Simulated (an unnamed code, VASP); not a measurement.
**BN: VASP beside the unnamed code**

```xyz
4
Lattice="2.5857 0.0000 0.0000 -1.2928 2.2393 0.0000 0.0000 0.0000 4.2657" Properties=species:S:1:pos:R:3 pbc="T T T"
B     0.0000    1.4928   -0.0018
B     1.2928    0.7464    2.1310
N     0.0000    1.4928    1.5972
N     1.2928    0.7464    3.7300
```

Change from the starting cell: strained cell.

Alike in both runs: functional PBEsol; k mesh 9 × 9 × 6; occupations gaussian, width 0.02 eV; no spin polarisation.

The unnamed code relaxed the structure, and its values are those at the end. VASP's run is a single point on that final structure, the one shown.

```csv
,VASP,unnamed code
version,VASP 6.6.1,unnamed code
potentials or method,"VASP PAW PBE potentials, release 64 (B, N)","scalar-relativistic, plane waves, PAW"
plane-wave cutoff (eV),600,420
valence electrons in the cell,16,16
```

```tsv
	VASP	unnamed code	unnamed code less VASP
gap on the k mesh at the Fermi level (eV)	5.06	5.07	+0.011
least direct gap on the mesh (eV)	7.96	7.96	0.000
pressure (GPa)	-17.3	-17.6	-0.28
```

VASP's potentials were made for PBE, not for PBEsol, and the unnamed code warns of the same on its side. The unnamed code's warnings: stress scf threshold loose.

Cost of the runs:

|  | VASP | unnamed code |
| --- | --- | --- |
| wall time | not given | 1.8 s |
| run on | 1 core | 4 threads |
| processor | Intel Xeon 8259CL | Intel Xeon Platinum 8259CL (Skylake/Cascade Lake) |
| launch command | `mpirun -np 1 vasp_std > vasp.out` | `dft run input.yaml --threads 4 --pin off --max-ram 10240MiB --backend cpu --events-out ev --progress --plain --runs-dir out` |

Each time is that of a single run on a shared host, so it is rough. The unnamed code's time covers its whole relaxation, of 4 steps. The unnamed code was a development build. These times show the scale of the cost.
